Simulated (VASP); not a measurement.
# Si6CO in VASP: single point with PBE+D3(BJ)

Aim: the single point of Si6CO with PBE+D3(BJ).

All numbers are computed with VASP 6.6.1; they aren't measurements. Logs are shortened: lines on timing, memory, paths and dates and some standing lists are left out, and cuts for length are marked.

**1. The cell of the first run**

The cell holds a slab with vacuum, 8 atoms: a = 3.833 Å, b = 5.421 Å, c = 22.538 Å, α = 90.00°, β = 90.00°, γ = 90.00°.

**2. Single point, PBE+D3(BJ)**

File INCAR:

```
  PREC = Accurate
  ENCUT = 1000
  EDIFF = 1E-6
  ISMEAR = 0
  SIGMA = 0.05
  LREAL = F
  LASPH = T
  NELM = 120
  ALGO = Normal
  ISIF = 2
  LWAVE = F
  LCHARG = T
  LDIPOL = T
  IDIPOL = 3
  DIPOL = 0.5 0.5 0.321
  GGA = PE
  IVDW = 12
  LELF = T
  LVHAR = T
  LVACPOTAV = T
  NBANDS = 27
  GGA_COMPAT = F
  NELMDL = -8
```

File KPOINTS:

```
Automatic mesh
0
Gamma
  7 5 1
```

File POSCAR:

```
Si6CO
1.0
    3.8333442603      0.0000000000      0.0000000000
    0.0000000000      5.4211674422      0.0000000000
    0.0000000000      0.0000000000     22.5377548805
Si O C
6 1 1
Direct
    0.5000000000      0.0000000000      0.1774799673
    0.0000000000      0.2500000000      0.1774799673
    0.0000000000      0.5038841205      0.2602884661
    0.5000000000      0.7461158795      0.2602884661
    0.5000000000      0.0086034179      0.3411056213
    0.0000000000      0.2413965821      0.3411056213
    0.6666666667      0.3419367512      0.4786525960
    0.6666666667      0.3419367512      0.5296780866
```

Potentials or basis: VASP PAW PBE potentials, release 64 (Si, O_h, C_h).

The run is started by

```
> cat potpaw_PBE.64/Si/POTCAR potpaw_PBE.64/O_h/POTCAR potpaw_PBE.64/C_h/POTCAR > POTCAR
> mpirun -np 1 vasp_std > vasp.out
```

OUTCAR:

```text
PREC = Accurate
   ENCUT = 1000
   EDIFF = 1E-6
   ISMEAR = 0
   LREAL = F
   LASPH = T
   NELM = 120
   ISIF = 2
   GGA = PE
   IVDW = 12
   NELMDL = -8
 IVDW          = 12

 ion  position               nearest neighbor table
   1  0.500  0.000  0.177-   4 2.32   2 2.35   2 2.35
   2  0.000  0.250  0.177-   3 2.32   1 2.35   1 2.35
   3  0.000  0.504  0.260-   6 2.31   2 2.32   4 2.32   4 2.32
   4  0.500  0.746  0.260-   5 2.31   1 2.32   3 2.32   3 2.32
   5  0.500  0.009  0.341-   6 2.29   6 2.29   4 2.31
   6  0.000  0.241  0.341-   5 2.29   5 2.29   3 2.31
   7  0.667  0.342  0.479-   8 1.15
   8  0.667  0.342  0.530-   7 1.15

  LATTYP: Found a simple orthorhombic cell.
 ALAT       =     3.8333442603
 B/A-ratio  =     1.4142135624
 C/A-ratio  =     5.8793975574

  Lattice vectors:

 A1 = (   3.8333442603,   0.0000000000,   0.0000000000)
 A2 = (   0.0000000000,   5.4211674422,   0.0000000000)
 A3 = (   0.0000000000,   0.0000000000,  22.5377548805)

Analysis of symmetry for initial positions (statically):
=====================================================================
 Subroutine PRICEL returns:
 Original cell was already a primitive cell.

 Routine SETGRP: Setting up the symmetry group for a
 simple orthorhombic supercell.

 Subroutine GETGRP returns: Found  1 space group operations
 (whereof  1 operations were pure point group operations)
 out of a pool of  8 trial point group operations.

The static configuration has the point symmetry C_1 .

Analysis of symmetry for dynamics (positions and initial velocities):
=====================================================================
 Subroutine PRICEL returns:
 Original cell was already a primitive cell.

 Routine SETGRP: Setting up the symmetry group for a
 simple orthorhombic supercell.

 Subroutine GETGRP returns: Found  1 space group operations
 (whereof  1 operations were pure point group operations)
 out of a pool of  8 trial point group operations.

The dynamic configuration has the point symmetry C_1 .

 Subroutine INISYM returns: Found  1 space group operations
 (whereof  1 operations are pure point group operations),
 and found     1 'primitive' translations

----------------------------------------------------------------------------------------
[... 105 lines left out ...]
   ISYM   =      2    0-nonsym 1-usesym 2-fastsym
   POTIM  = 0.5000    time-step for ionic-motion
   TEBEG  =    0.0;   TEEND  =   0.0 temperature during run
   PSTRESS=    0.0 pullay stress
   NELECT =      34.0000    total number of electrons
   NUPDOWN=      -1.0000    fix difference up-down
   EMIN   =  10.00;   EMAX   =-10.00  energy-range for DOS
   EFERMI =   0.00;   METHOD = LEGACY
   ISMEAR =     0;   SIGMA  =   0.05  broadening in eV -4-tet -1-fermi 0-gaus
   EFERMI_NEDOS =   21; number of points for ismear=-14 and -15
   IALGO  =     38    algorithm
   IMIX   =      4    mixing-type and parameters
     AMIX     =   0.40;   BMIX     =  1.00
     AMIX_MAG =   1.60;   BMIX_MAG =  1.00
  volume/ion in A,a.u.               =      58.55       395.08
  Fermi-wavevector in a.u.,A,eV,Ry     =   0.682927  1.290544  6.345604  0.466389
  Thomas-Fermi vector in A             =   1.762142
   LORBIT       =      0    0 simple, 1 ext, 2 COOP (PROOUT), +10 PAW based schemes
   GGA     = PE    functional components
   LHFCALC =     F    Hartree Fock is set to
   AEXX    =    0.0000 exact exchange contribution
   IVDW    =    12    specifies the selected vdW correction
   LEPSILON=     F    determine dielectric tensor
   LRPA    =     F    only Hartree local field effects (RPA)
 non-spin polarized calculation
 Gauss-broadening in eV      SIGMA  =   0.05
  energy-cutoff  :     1000.00
  volume of cell :      468.36
 maximum number of plane-waves:     33670
 NGX is ok and might be reduce to    40

 dipolmoment           0.000000      0.000000     -0.001720 electrons x Angstroem

 number of electron      34.0000000 magnetization

 dipolmoment           0.000000      0.000000      0.008937 electrons x Angstroem

 Free energy of the ion-electron system (eV)
  ---------------------------------------------------
  ext. energy  EPLUGINS =         0.00000000
  ---------------------------------------------------
  free energy    TOTEN  =       -43.29274016 eV

  energy without entropy =      -43.28628048  energy(sigma->0) =      -43.28951032

 E-fermi :  -1.7038     XC(G=0):  -3.8465

 val. band max:       -1.7223261028   @ k =   0.2857  -0.2000   0.0000
 cond. band min:      -1.6885136464   @ k =   0.2857  -0.4000   0.0000
 fundamental gap:      0.0338124564
 Fermi energy:        -1.7037897469

 k-point     1 :       0.0000    0.0000    0.0000
  band No.  band energies     occupation
      1     -26.2576      2.00000
      2     -13.1291      2.00000
      3     -11.4754      2.00000
      4     -11.2025      2.00000
      5      -9.8188      2.00000
      6      -8.8859      2.00000
[... 529 lines left out ...]
     26       2.7254      0.00000
     27       3.1964      0.00000

------------------------ aborting loop because EDIFF is reached ----------------------------------------

 Edisp (eV)   -1.63477

 E8    (eV) :    -0.6934

  FORCE on cell =-STRESS in cart. coord.  units (eV):
  Direction    XX          YY          ZZ          XY          YZ          ZX
  --------------------------------------------------------------------------------------
  -------------------------------------------------------------------------------------
  Total       0.21572     0.23887    -1.16414    -0.00878     0.05725    -0.07723
  in kB       0.73794     0.81714    -3.98230    -0.03003     0.19584    -0.26417
  external pressure =       -0.81 kB  Pullay stress =        0.00 kB

 VOLUME and BASIS-vectors are now :
 -----------------------------------------------------------------------------
  energy-cutoff  :     1000.00
  volume of cell :      468.36
      direct lattice vectors                 reciprocal lattice vectors
     3.833344260  0.000000000  0.000000000     0.260868822  0.000000000  0.000000000
     0.000000000  5.421167442  0.000000000     0.000000000  0.184462113  0.000000000
     0.000000000  0.000000000 22.537754880     0.000000000  0.000000000  0.044369992

 POSITION                                       TOTAL-FORCE (eV/Angst)
 -----------------------------------------------------------------------------------
      1.91667      0.00000      4.00000         0.005440      0.555835     -0.052545
      0.00000      1.35529      4.00000        -0.003787     -0.556923     -0.046170
      0.00000      2.73164      5.86632         0.002969     -0.079405     -0.004655
      1.91667      4.04482      5.86632        -0.001665      0.096569      0.001046
      1.91667      0.04664      7.68775        -0.005956     -0.024135      0.057351
      0.00000      1.30865      7.68775         0.027775     -0.019712     -0.022553
      2.55556      1.85370     10.78775        -0.032770      0.029389      1.566605
      2.55556      1.85370     11.93775         0.007993     -0.001618     -1.499078
 -----------------------------------------------------------------------------------
    total drift:                                0.000249     -0.000058     -0.000702

  FREE ENERGIE OF THE ION-ELECTRON SYSTEM (eV)
  ---------------------------------------------------
  free  energy   TOTEN  =       -44.9275059143 eV

  energy  without entropy=      -44.9210462338  energy(sigma->0) =      -44.92427607

 vacuum level on the upper side and lower side of the slab         3.203         3.125
```

OSZICAR:

```text
N       E                     dE             d eps       ncg     rms          rms(c)
DAV:   1     0.257335237517E+03    0.25734E+03   -0.15036E+04   972   0.150E+03
DAV:   2     0.102634227736E+02   -0.24707E+03   -0.23653E+03  1468   0.203E+02
DAV:   3    -0.423894561376E+02   -0.52653E+02   -0.51394E+02  1477   0.871E+01
[... 17 lines left out ...]
DAV:  21    -0.432926610207E+02   -0.36570E-04   -0.12311E-05  1272   0.143E-02    0.979E-03
DAV:  22    -0.432927001824E+02   -0.39162E-04   -0.72461E-06  1104   0.980E-03    0.474E-03
DAV:  23    -0.432927257848E+02   -0.25602E-04   -0.75114E-06  1096   0.849E-03    0.371E-03
DAV:  24    -0.432927394029E+02   -0.13618E-04   -0.13442E-06   976   0.503E-03    0.236E-03
DAV:  25    -0.432927401568E+02   -0.75395E-06   -0.48635E-07   954   0.232E-03
   1 F= -.44927506E+02 E0= -.44924276E+02  d E =-.645968E-02
```

Wall time 20 min (1 thread of Intel Xeon Platinum 8488C (Sapphire Rapids), shared host); peak memory 1.3 GiB.

Results:

- Free energy: -44.9275 eV
- Largest force: 1.567 eV/Å
- Band gap on the k mesh: zero (bands 17 and 18 overlap by 0.29 eV)
- Dispersion energy per atom: -0.204 eV

Forces on the atoms (eV/Å):
```
Si   0.005  0.556 -0.053
Si  -0.004 -0.557 -0.046
Si   0.003 -0.079 -0.005
Si  -0.002  0.097  0.001
Si  -0.006 -0.024  0.057
Si   0.028 -0.020 -0.023
O   -0.033  0.029  1.567
C    0.008 -0.002 -1.499
```

The gap in the log of VASP goes by the Fermi energy; the results here count the filled bands.